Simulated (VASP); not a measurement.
Runs of VASP 6.6.1 on GeSeO. The structure is that of space group P3m1 (No. 156), or close to it. The cells are those of the table. 

```tsv
level	potentials or basis	cell	gap on the mesh (eV)	largest force (eV/Å)
LDA	VASP PAW LDA potentials, release 64 (Ge_d, O, Se)	a = 3.157, b = 3.157, c = 28.841 Å, angles 90.0, 90.0, 120.0°, 3 atoms	none	0.06
PBEsol	VASP PAW PBE potentials, release 64 (Ge_d, O, Se)	a = 3.200, b = 3.200, c = 28.841 Å, angles 90.0, 90.0, 120.0°, 3 atoms	none	0.03
LDA	VASP PAW LDA potentials, release 64 (Ge_d, O, Se)	a = 3.247, b = 3.247, c = 28.841 Å, angles 90.0, 90.0, 120.0°, 3 atoms	none	0.24
PBE	VASP PAW PBE potentials, release 64 (Ge_d, O, Se)	a = 3.254, b = 3.254, c = 28.841 Å, angles 90.0, 90.0, 120.0°, 3 atoms	none	0.03
r2SCAN	VASP PAW PBE potentials, release 64 (Ge_d, O, Se)	a = 3.247, b = 3.247, c = 28.841 Å, angles 90.0, 90.0, 120.0°, 3 atoms	none	0.03
PBE	VASP PAW PBE potentials, release 64 (Ge_d, O, Se)	a = 3.247, b = 3.247, c = 28.841 Å, angles 90.0, 90.0, 120.0°, 3 atoms	none	(a)
```

Alike in all rows: task single point; no spin polarisation; k mesh 12 × 12 × 1; cutoff (eV) 520; smearing fermi-dirac 0.02 eV.

Estimate the missing entries.

(a) 0.57.

Caveats: the PAW data sets were made with another functional, which shifts forces and pressure a little (some runs).

A k mesh can miss the band edges, and the runs leave out spin-orbit coupling on Ge, Se.

A gap of «none» marks levels without a gap at the run's occupations.

Wall-clock times with 3 atoms in the input: PBEsol single point, 2.1 min; PBE single point (2 runs), 2.4 to 2.5 min each; LDA single point (2 runs), 2 to 3 min each; r2SCAN single point, 12 min. They ran on one MPI rank of Intel Xeon Platinum 8259CL (Skylake/Cascade Lake). Launch command: `mpirun -np 1 vasp_std > vasp.out`. This isn't a like-for-like benchmark. The hosts were shared with other jobs.
